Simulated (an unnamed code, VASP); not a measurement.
## AgCl: VASP beside the unnamed code

File POSCAR:

```
AgCl
1.0
    0.0000000000      2.7176870000      2.7731500000
    2.7731500000      0.0000000000      2.7731500000
    2.7731500000      2.7176870000      0.0000000000
Ag Cl
1 1
Direct
    0.5000000000      0.5000000000      0.5000000000
    0.0000000000      0.0000000000      0.0000000000
```

The input INCAR.step1:

```
SYSTEM = AgCl
PREC     = Accurate       ! precision mode
ENCUT    = 520            ! plane-wave cutoff, eV
ISMEAR   = 0              ! smearing method
SIGMA    = 0.05           ! smearing width, eV
LREAL    = .False.        ! projectors in reciprocal space
LASPH    = .True.         ! aspherical terms in the spheres
NELM     = 60             ! most SCF steps
NBANDS   = 16             ! bands
GGA      = PE             ! functional
ALGO     = Normal         ! electronic algorithm
EDIFF    = 1E-4           ! SCF threshold, eV
LWAVE    = .True.         ! write WAVECAR
LCHARG   = .False.        ! write CHGCAR
```

INCAR.step2

```
SYSTEM = AgCl
PREC     = Accurate       ! precision mode
ENCUT    = 520            ! plane-wave cutoff, eV
EDIFF    = 1E-7           ! SCF threshold, eV
ISMEAR   = 0              ! smearing method
SIGMA    = 0.05           ! smearing width, eV
LREAL    = .False.        ! projectors in reciprocal space
LASPH    = .True.         ! aspherical terms in the spheres
NELM     = 60             ! most SCF steps
ALGO     = Normal         ! electronic algorithm
ISIF     = 2              ! what is computed and relaxed
LWAVE    = .False.        ! write WAVECAR
LCHARG   = .False.        ! write CHGCAR
METAGGA  = R2SCAN         ! meta-GGA
LMIXTAU  = .True.       
NBANDS   = 16             ! bands
ISTART   = 1
```

File KPOINTS:

```
Automatic mesh
0
Gamma
  8 8 8
  0 0 0
```

Input for the unnamed code:

```yaml
crystal:
  lattice:
    - [0.0, 2.717687, 2.77315]
    - [2.77315, 0.0, 2.77315]
    - [2.77315, 2.717687, 0.0]
  atoms:
    - { symbol: Ag, position: [0.5, 0.5, 0.5] }
    - { symbol: Cl, position: [0.0, 0.0, 0.0] }
basis:
  ecutwfc: 500
kpoints:
  mp_grid: { grid: [8, 8, 8] }
hamiltonian:
  xc: r2scan
scf:
  occupations: { method: gaussian, width: 0.05 }
output:
  forces: true
  stress: true
  eigenvalues: true
  write_density: true
  write_potential: true
  elf: true
  volumetric_format: npy
```

Change from the starting cell: strain -0.0200 x Voigt [0, 1, 0, 0, 0, 0], atoms carried along.

Alike in both runs: task single point; functional r2SCAN; k mesh 8 × 8 × 8; occupations gaussian, width 0.05 eV; no spin polarisation.

|  | VASP | unnamed code |
| --- | --- | --- |
| version | VASP 6.6.1 | unnamed code |
| potentials or method | VASP PAW PBE potentials, release 64 (Ag, Cl) | scalar-relativistic, plane waves, PAW |
| plane-wave cutoff (eV) | 520 | 500 |
| valence electrons in the cell | 18 | 26 |

The unnamed code gave:

```
gap on the k mesh at the Fermi level (eV)                     : 1.41
least direct gap on the mesh (eV)                             : 3.81
pressure (GPa)                                                : 1.1
traceless stress, the component that is largest in VASP (GPa) : 0.49
```

Which values does VASP return?

gap on the k mesh at the Fermi level (eV): 1.36; least direct gap on the mesh (eV): 3.77; pressure (GPa): 1.0; traceless stress, the component that is largest in VASP (GPa): 0.48.

VASP's potentials were made for PBE, not for r2SCAN. The functional is the same, so the differences come from potentials, cutoffs and numerics. VASP's potentials hold 18 valence electrons a cell and the unnamed code's 26, so a difference there can come from the potentials and not from the codes.

Cost of the runs:

|  | VASP | unnamed code |
| --- | --- | --- |
| wall time | not given | 5 s |
| run on | 1 core | 1 thread |
| processor | Intel Xeon 8259CL | virtual AMD Turin (Zen 5) |
| launch command | `mpirun -np 1 vasp_std > vasp.out` | `dft run input.yaml --threads 1 --pin off --max-ram 2560MiB --backend cpu --events-out ev --progress --plain --runs-dir out` |

Each time is that of a single run on a shared host, so it is rough. A time includes anything else that the run computed. The unnamed code was a development build.
